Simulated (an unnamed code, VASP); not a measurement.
Re in VASP and in the unnamed code

```
CELL_PARAMETERS angstrom
0.00000 1.96600 1.96600
1.96600 0.00000 1.96600
1.96600 1.96600 0.00000
ATOMIC_POSITIONS crystal
Re 0.00000 0.00000 0.00000
```

Alike in both runs: task single point; functional r2SCAN; k mesh 18 × 18 × 18; occupations gaussian, width 0.1 eV; no spin polarisation.

|  | VASP | unnamed code |
| --- | --- | --- |
| version | VASP 6.6.1 | unnamed code |
| potentials or method | VASP PAW PBE potentials, release 64 (Re) | scalar-relativistic, plane waves, PAW |
| plane-wave cutoff (eV) | 520 | 500 |
| valence electrons in the cell | 7 | 15 |

|  | VASP | unnamed code | unnamed code less VASP |
| --- | --- | --- | --- |
| gap on the k mesh at the Fermi level (eV) | none | none | - |
| pressure (GPa) | -10.9 | -10.7 | +0.22 |

VASP's potentials were made for PBE, not for r2SCAN. A gap of «none» marks a metal or a gap that the smearing closes. With one functional, cell and mesh, what is left measures potentials, basis and numerics. VASP's potentials hold 7 valence electrons a cell and the unnamed code's 15, so a difference there can come from the potentials and not from the codes.

Neither program's run includes spin-orbit coupling.

Time and hardware:

|  | VASP | unnamed code |
| --- | --- | --- |
| wall time | not given | 4.4 s |
| run on | 1 core | 1 thread |
| processor | Intel Xeon 8481C | Arm Neoverse V2 |
| launch command | `mpirun -np 1 vasp_std > vasp.out` | `dft run input.yaml --threads 1 --pin off --max-ram 2560MiB --backend cpu --events-out ev --progress --plain --runs-dir out` |

Each time is that of a single run on a host shared with other jobs, which can slow it. A time includes anything else that the run computed. The unnamed code was a development build.
